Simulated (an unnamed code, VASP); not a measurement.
# Al6H: VASP beside the unnamed code

```xyz
14
Lattice="5.7143 0.0000 0.0000 -2.8572 4.9487 0.0000 0.0000 0.0000 22.6016" Properties=species:S:1:pos:R:3 pbc="T T T"
Al    1.4286    0.8248    4.0000
Al    0.0000    3.2992    4.0000
Al    4.2857    0.8248    4.0000
Al    2.8572    3.2992    4.0000
Al    0.0000    1.6496    6.3009
Al   -1.4286    4.1239    6.3009
Al    2.8572    1.6496    6.3009
Al    1.4286    4.1239    6.3009
Al    0.0000    0.0000    8.6016
Al   -1.4286    2.4744    8.6016
Al    2.8572    0.0000    8.6016
Al    1.4286    2.4744    8.6016
H     0.0000    2.1494   10.0116
H     0.0000    2.7994   10.0116
```

Alike in both runs: task single point; functional PBE; k mesh 6 × 6 × 1; occupations gaussian, width 0.1 eV; no spin polarisation.

|  | VASP | unnamed code |
| --- | --- | --- |
| version | VASP 6.6.1 | unnamed code |
| potentials or method | VASP PAW PBE potentials, release 64 (Al, H) | scalar-relativistic, plane waves, PAW |
| plane-wave cutoff (eV) | 520 | 420 |
| valence electrons in the cell | 38 | 38 |

The unnamed code gave:

* gap on the k mesh at the Fermi level (eV): none
* rms of the force components (eV/Å): 1.424

Question: Estimate VASP's values.

Answer: gap on the k mesh at the Fermi level (eV): none; rms of the force components (eV/Å): 1.433.

Atom by atom the forces differ by 0.009 eV/Å (rms over components). A gap of «none» marks a metal or a gap that the smearing closes. The unnamed code's warnings: xc potential rough in thin density.

Run times:

|  | VASP | unnamed code |
| --- | --- | --- |
| wall time | not given | 7.3 s |
| run on | 1 core | 4 threads |
| processor | AMD EPYC 9R45 (Zen 5) | Arm Neoverse V2 |
| launch command | `mpirun -np 1 vasp_std > vasp.out` | `dft run input.yaml --threads 4 --pin off --max-ram 12288MiB --backend cpu --events-out ev --progress --plain --runs-dir out` |

Each time is that of a single run on a shared host, so it is rough. A run may also have computed things that aren't shown. The unnamed code was a development build. These times show the scale of the cost.
